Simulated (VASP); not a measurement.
# Zn5O (P6mm) in VASP: further runs, part 2 of 2

VASP 6.6.1. Earlier steps stand in the parts before.

### 3 Relaxation of cell and atoms, PBE

File INCAR:

```
ALGO     = Normal         # electronic algorithm
EDIFF    = 1E-7           # SCF threshold, eV
EDIFFG   = -0.04          # ionic threshold
ENCUT    = 600            # plane-wave cutoff, eV
GGA      = PE             # functional
IBRION   = 2              # ionic algorithm
ISIF     = 3              # what is computed and relaxed
ISMEAR   = 0              # smearing method
LASPH    = T              # aspherical terms in the spheres
LCHARG   = F              # write CHGCAR
LREAL    = F              # projectors in reciprocal space
LWAVE    = F              # write WAVECAR
NELM     = 80             # most SCF steps
NSW      = 90             # ionic steps
PREC     = Accurate       # precision mode
SIGMA    = 0.1            # smearing width, eV
```

File KPOINTS:

```
k-points
0
Gamma
  6 6 4
```

File POSCAR:

```
Zn5O
1.0
    4.0528827300      0.0000000000      0.0000000000
   -2.0264413600      3.5098994000      0.0000000000
    0.0000000000      0.0000000000      6.2172345100
Zn O
5 1
Direct
    0.0000000000      0.0000000000      0.8998528300
    0.5000000000      0.0000000000      0.7314196300
    0.0000000000      0.5000000000      0.7314196300
    0.5000000000      0.5000000000      0.7314196300
    0.0000000000      0.0000000000      0.4164575500
    0.0000000000      0.0000000000      0.1396592500
```

Potentials or basis: VASP PAW PBE potentials, release 64 (Zn, O).

On the command line:

```bash
$ cat potpaw_PBE.64/Zn/POTCAR potpaw_PBE.64/O/POTCAR > POTCAR
$ mpirun -np 1 vasp_std > vasp.out
```

OUTCAR:

```text
EDIFF = 1E-7
   EDIFFG = -0.04
   ENCUT = 600
   GGA = PE
   IBRION = 2
   ISIF = 3
   ISMEAR = 0
   LASPH = T
   LREAL = F
   NELM = 80
   NSW = 90
   PREC = Accurate

 ion  position               nearest neighbor table
   1  0.000  0.000  0.900-   6 1.49   3 2.28   3 2.28   2 2.28   2 2.28   4 2.28   4 2.28   5 3.01

   2  0.500  0.000  0.731-   4 2.03   4 2.03   3 2.03   3 2.03   1 2.28   1 2.28   5 2.82   5 2.82

   3  0.000  0.500  0.731-   4 2.03   4 2.03   2 2.03   2 2.03   1 2.28   1 2.28   5 2.82   5 2.82

   4  0.500  0.500  0.731-   2 2.03   2 2.03   3 2.03   3 2.03   1 2.28   1 2.28   5 2.82   5 2.82

   5  0.000  0.000  0.416-   6 1.72   3 2.82   3 2.82   2 2.82   2 2.82   4 2.82   4 2.82   1 3.01

   6  0.000  0.000  0.140-   1 1.49   5 1.72

  LATTYP: Found a hexagonal cell.
 ALAT       =     4.0528827300
 C/A-ratio  =     1.5340277339

  Lattice vectors:

 A1 = (   4.0528827300,   0.0000000000,   0.0000000000)
 A2 = (  -2.0264413600,   3.5098994000,   0.0000000000)
 A3 = (   0.0000000000,   0.0000000000,   6.2172345100)

Analysis of symmetry for initial positions (statically):
=====================================================================
 Subroutine PRICEL returns:
 Original cell was already a primitive cell.

 Routine SETGRP: Setting up the symmetry group for a
 hexagonal supercell.

 Subroutine GETGRP returns: Found 12 space group operations
 (whereof 12 operations were pure point group operations)
 out of a pool of 24 trial point group operations.

The static configuration has the point symmetry C_6v.

Analysis of symmetry for dynamics (positions and initial velocities):
=====================================================================
 Subroutine PRICEL returns:
 Original cell was already a primitive cell.

 Routine SETGRP: Setting up the symmetry group for a
 hexagonal supercell.

 Subroutine GETGRP returns: Found 12 space group operations
 (whereof 12 operations were pure point group operations)
 out of a pool of 24 trial point group operations.

The dynamic configuration has the point symmetry C_6v.

 Subroutine INISYM returns: Found 12 space group operations
[... 103 lines left out ...]
   EDIFFG = -.4E-01   stopping-criterion for IOM
   NSW    =     90    number of steps for IOM
   IBRION =      2    ionic relax: 0-MD 1-quasi-New 2-CG
   NFREE  =      1    steps in history (QN), initial steepest desc. (CG)
   ISIF   =      3    stress and relaxation
   ISYM   =      2    0-nonsym 1-usesym 2-fastsym
   POTIM  = 0.5000    time-step for ionic-motion
   TEBEG  =    0.0;   TEEND  =   0.0 temperature during run
   PSTRESS=    0.0 pullay stress
   NELECT =      66.0000    total number of electrons
   NUPDOWN=      -1.0000    fix difference up-down
   EMIN   =  10.00;   EMAX   =-10.00  energy-range for DOS
   EFERMI =   0.00;   METHOD = LEGACY
   ISMEAR =     0;   SIGMA  =   0.10  broadening in eV -4-tet -1-fermi 0-gaus
   EFERMI_NEDOS =   21; number of points for ismear=-14 and -15
   IALGO  =     38    algorithm
   IMIX   =      4    mixing-type and parameters
     AMIX     =   0.40;   BMIX     =  1.00
     AMIX_MAG =   1.60;   BMIX_MAG =  1.00
  volume/ion in A,a.u.               =      14.74        99.47
  Fermi-wavevector in a.u.,A,eV,Ry     =   1.484924  2.806099 30.000827  2.204999
  Thomas-Fermi vector in A             =   2.598400
   LORBIT       =      0    0 simple, 1 ext, 2 COOP (PROOUT), +10 PAW based schemes
   GGA     = PE    functional components
   LHFCALC =     F    Hartree Fock is set to
   AEXX    =    0.0000 exact exchange contribution
   IVDW    =     0    specifies the selected vdW correction
   LEPSILON=     F    determine dielectric tensor
   LRPA    =     F    only Hartree local field effects (RPA)
 conjugate gradient relaxation of ions
 non-spin polarized calculation
 Gauss-broadening in eV      SIGMA  =   0.10
  energy-cutoff  :      600.00
  volume of cell :       88.44
 maximum number of plane-waves:      2974
   NGX = 17   NGY = 17   NGZ = 25

--------------------------------------- Ionic step        1  -------------------------------------------

 number of electron      66.0000072 magnetization

 Free energy of the ion-electron system (eV)
  ---------------------------------------------------
  ext. energy  EPLUGINS =         0.00000000
  ---------------------------------------------------
  free energy    TOTEN  =        -1.67442480 eV

  energy without entropy =       -1.66935317  energy(sigma->0) =       -1.67188898

 E-fermi :   2.3259     XC(G=0): -10.4171

 val. band max:        2.1961293962   @ k =   0.3333  -0.0000   0.5000
 cond. band min:       2.3445129332   @ k =   0.5000  -0.0000   0.5000
 fundamental gap:      0.1483835370
 Fermi energy:         2.3259484771
[... 1885 lines left out ...]
     38       3.7033      0.00000
     39       8.1270      0.00000

[... ionic steps 4 to 33 ...]

--------------------------------------- Ionic step       34  -------------------------------------------

 number of electron      66.0000139 magnetization

------------------------ aborting loop because EDIFF is reached ----------------------------------------
[... 75 lines left out ...]
--------------------------------------- Ionic step       36  -------------------------------------------

 number of electron      66.0000137 magnetization

 Free energy of the ion-electron system (eV)
  ---------------------------------------------------
  ext. energy  EPLUGINS =         0.00000000
  ---------------------------------------------------
  free energy    TOTEN  =       -10.76184626 eV

  energy without entropy =      -10.75376349  energy(sigma->0) =      -10.75780487

 E-fermi :  -0.0548     XC(G=0):  -8.5326

 val. band max:       -0.0615055465   @ k =   0.1667   0.1667   0.0000
 cond. band min:      -0.0398630395   @ k =   0.5000  -0.0000   0.5000
 fundamental gap:      0.0216425070
 Fermi energy:        -0.0547862149
[... 913 lines left out ...]
  FREE ENERGIE OF THE ION-ELECTRON SYSTEM (eV)
  ---------------------------------------------------
  free  energy   TOTEN  =       -10.7618462576 eV

  energy  without entropy=      -10.7537634905  energy(sigma->0) =      -10.75780487

 reached required accuracy - stopping structural energy minimisation
```

Run time: 20 min. Hardware: 1 thread of Intel Xeon 6975P-C (Granite Rapids), shared host; peak memory 0.26 GiB.

Results:

```
Free energy                           : -10.7618 eV
Relaxed volume                        : 22.13 Å³/atom
Relaxed cell                          : a = 4.968 Å, b = 4.968 Å, c = 6.212 Å, α = 90.00°, β = 90.00°, γ = 120.00°
Space group after relaxing (to 0.1 Å) : P6/mmm (No. 191)
Energy gained by relaxing             : 1514.6 meV/atom
Ionic steps                           : 36
Pressure after relaxing               : 0.0 GPa
Largest force after relaxing          : 0.009 eV/Å
Band gap on the k mesh                : zero (bands 33 and 34 overlap by 2.09 eV)
```

Forces in eV/Å, atoms in the order of the input:
```
Zn   0.000  0.000  0.006
Zn   0.000  0.000  0.004
Zn   0.000  0.000  0.004
Zn   0.000  0.000  0.004
Zn   0.000  0.000 -0.007
O    0.000  0.000 -0.009
```

The path:
```csv
step,energy change (eV),largest force (eV/Å),pressure (GPa),volume (Å³)
1,0.0000,13.0687,71.63,88.44
2,-4.8539,10.9364,-1.94,202.20
3,-7.0777,7.1089,8.14,132.01
4,-7.0486,7.6094,4.39,143.24
5,-6.5476,2.0810,-6.67,172.81
6,-7.1317,2.2485,-5.67,163.65
7,-7.4734,1.8061,-4.35,157.63
8,-7.6580,1.4043,-1.45,150.32
9,-7.6598,1.4136,-1.91,151.22
10,-8.1798,1.7375,-2.65,148.11
11,-8.5116,4.4640,1.81,136.90
12,-8.6369,2.6807,-2.48,144.27
13,-8.8701,2.1305,-1.44,140.73
14,-8.6862,4.8528,0.83,135.83
15,-8.9447,0.9231,-1.09,138.87
16,-9.0022,0.1803,-1.20,137.08
17,-9.0040,0.3438,-1.19,136.70
18,-9.0181,0.2193,-0.28,134.29
19,-9.0199,0.1530,0.20,133.08
20,-9.0240,0.1502,0.21,133.06
21,-9.0343,0.2389,0.24,132.99
22,-9.0460,0.4272,0.33,132.84
23,-9.0471,0.5142,0.39,132.78
24,-9.0484,0.5011,0.37,132.80
25,-9.0523,0.4623,0.31,132.84
26,-9.0592,0.3851,0.19,132.94
27,-9.0703,0.2379,-0.03,133.14
28,-9.0807,0.0497,-0.40,133.53
29,-9.0810,0.0917,-0.46,133.60
30,-9.0829,0.0905,-0.36,133.31
31,-9.0862,0.0849,-0.01,132.42
32,-9.0864,0.0830,0.15,132.10
33,-9.0864,0.0830,0.12,132.13
34,-9.0868,0.0568,0.11,132.23
35,-9.0873,0.0447,0.10,132.52
36,-9.0874,0.0094,-0.03,132.79
```

Final structure:
```cif
data_structure
_symmetry_space_group_name_H-M 'P 1'
_symmetry_Int_Tables_number 1
_cell_length_a 4.9682
_cell_length_b 4.9682
_cell_length_c 6.2119
_cell_angle_alpha 90.000
_cell_angle_beta 90.000
_cell_angle_gamma 120.000
_cell_volume 132.79
loop_
_atom_site_label
_atom_site_type_symbol
_atom_site_fract_x
_atom_site_fract_y
_atom_site_fract_z
_atom_site_occupancy
Zn1 Zn 0.00000 0.00000 0.90278 1
Zn2 Zn 0.50000 0.00000 0.69116 1
Zn3 Zn 0.00000 0.50000 0.69116 1
Zn4 Zn 0.50000 0.50000 0.69116 1
Zn5 Zn 0.00000 0.00000 0.48172 1
O1 O 0.00000 0.00000 0.19225 1
```

Levels at points of the mesh, in eV from the Fermi level:
```tsv
k point	band 31	band 32	band 33	band 34	band 35	band 36
(0.00, 0.00, 0.00)	-0.94	-0.13	0.18	0.18	0.80	1.63
(0.50, 0.00, 0.00)	-2.09	-1.54	-0.56	0.14	1.78	3.49
(0.00, 0.00, 0.50)	-1.60	-0.93	-0.60	-0.60	1.07	1.67
(0.50, 0.00, 0.50)	-1.88	-1.68	-1.58	0.01	0.74	3.93
```

Caveat: the volume moved by over 15 % at a fixed basis, so the end points are rough.

### 4 Single point, PBE, collinear spin, ferromagnetic start

File INCAR:

```
SYSTEM = Zn5O
PREC = Accurate
ENCUT = 520
EDIFF = 1E-6
ISMEAR = 0
SIGMA = 0.1
LREAL = .False.
LASPH = .True.
NELM = 150
ALGO = Normal
ISIF = 2
LWAVE = .False.
LCHARG = .False.
ISPIN = 2
MAGMOM = 0 0 0 0 0 1
LORBIT = 11
GGA = PE
NBANDS = 46
```

File KPOINTS:

```
regular mesh
0
Gamma
  6 6 4
  0 0 0
```

POSCAR is that of step 3.

On the command line:

```bash
$ cat potpaw_PBE.64/Zn/POTCAR potpaw_PBE.64/O/POTCAR > POTCAR
$ mpirun -np 1 vasp_std > vasp.out
```

Wall time 86 s (1 thread of Intel Xeon 6975P-C (Granite Rapids), shared host); peak memory 0.3 GiB.

It converged, with:

```yaml
Free_energy: -1.6715 eV
Pressure: 71.7 GPa
Largest_force: 13.075 eV/Å
Band_gap_on_the_k_mesh: zero (filled and empty bands overlap)
Net_moment: 0.00 μB per cell
Valence_electrons_inside_the_program's_atomic_spheres: Zn 11.85, 11.65, 10.85 (each value once); O 5.16
```

Forces in eV/Å, atoms in the order of the input:
```
Zn   0.000  0.000 -9.202
Zn   0.000  0.000 -1.984
Zn   0.000  0.000 -1.984
Zn   0.000  0.000 -1.984
Zn   0.000  0.000  2.079
O    0.000  0.000 13.075
```

Stress tensor (GPa, compression positive):
```
77.78  0.00  0.00
 0.00 77.78  0.00
 0.00  0.00 59.63
```

Levels at points of the mesh, in eV from the Fermi level:
Spin up:
```csv
k point,band 29,band 30,band 31,band 32,band 33,band 34,band 35,band 36,band 37,band 38
"(0.00, 0.00, 0.00)",-3.17,-3.17,-1.23,-1.02,0.79,0.79,1.91,4.62,5.44,5.44
"(0.50, 0.00, 0.00)",-4.51,-3.16,-2.50,-1.41,-1.13,0.41,1.01,4.06,4.65,4.95
"(0.00, 0.00, 0.50)",-3.47,-2.78,-2.78,-1.01,0.21,0.21,4.20,5.01,5.38,5.52
"(0.50, 0.00, 0.50)",-3.90,-3.55,-2.88,-1.37,-0.61,-0.21,0.02,4.76,5.19,5.54
```
Spin down:
| k point | band 30 | band 31 | band 32 | band 33 | band 34 | band 35 | band 36 | band 37 |
| --- | --- | --- | --- | --- | --- | --- | --- | --- |
| (0.00, 0.00, 0.00) | -3.17 | -1.23 | -1.02 | 0.79 | 0.79 | 1.91 | 4.62 | 5.44 |
| (0.50, 0.00, 0.00) | -3.16 | -2.50 | -1.41 | -1.13 | 0.41 | 1.01 | 4.06 | 4.65 |
| (0.00, 0.00, 0.50) | -2.78 | -2.78 | -1.01 | 0.21 | 0.21 | 4.20 | 5.01 | 5.38 |
| (0.50, 0.00, 0.50) | -3.55 | -2.88 | -1.37 | -0.61 | -0.21 | 0.02 | 4.76 | 5.19 |

Caveat: the stress differs along the axes, from 60 to 78 GPa; forces of over 1 eV/Å act on the atoms, so gaps and moduli don't describe the material at rest.

### 5 Overview

| task | spin | cell | cutoff (eV) | gap on the mesh (eV) | pressure (GPa) | largest force (eV/Å) |
| --- | --- | --- | --- | --- | --- | --- |
| single point | off | as given | 520 | none | 71.7 | 13.07 |
| relaxation of cell and atoms | off | relaxed | 600 | none | 0.0 | 0.01 |
| single point | collinear, ferromagnetic start | as given | 520 | none | 71.7 | 13.08 |

Alike in all rows: level PBE; potentials or basis VASP PAW PBE potentials, release 64 (Zn, O); k mesh 6 × 6 × 4; smearing gaussian 0.1 eV.

Caveats: the stress differs along the axes, from 60 to 78 GPa (at least some runs); forces of over 1 eV/Å act on the atoms, so gaps and moduli don't describe the material at rest (at least some runs); the volume moved by over 15 % at a fixed basis, so the end points are rough (at least some runs).

Total energies depend on the potentials used, so only differences within one code and one set of settings carry meaning.

The gap in the log of VASP goes by the Fermi energy; the results here count the filled bands.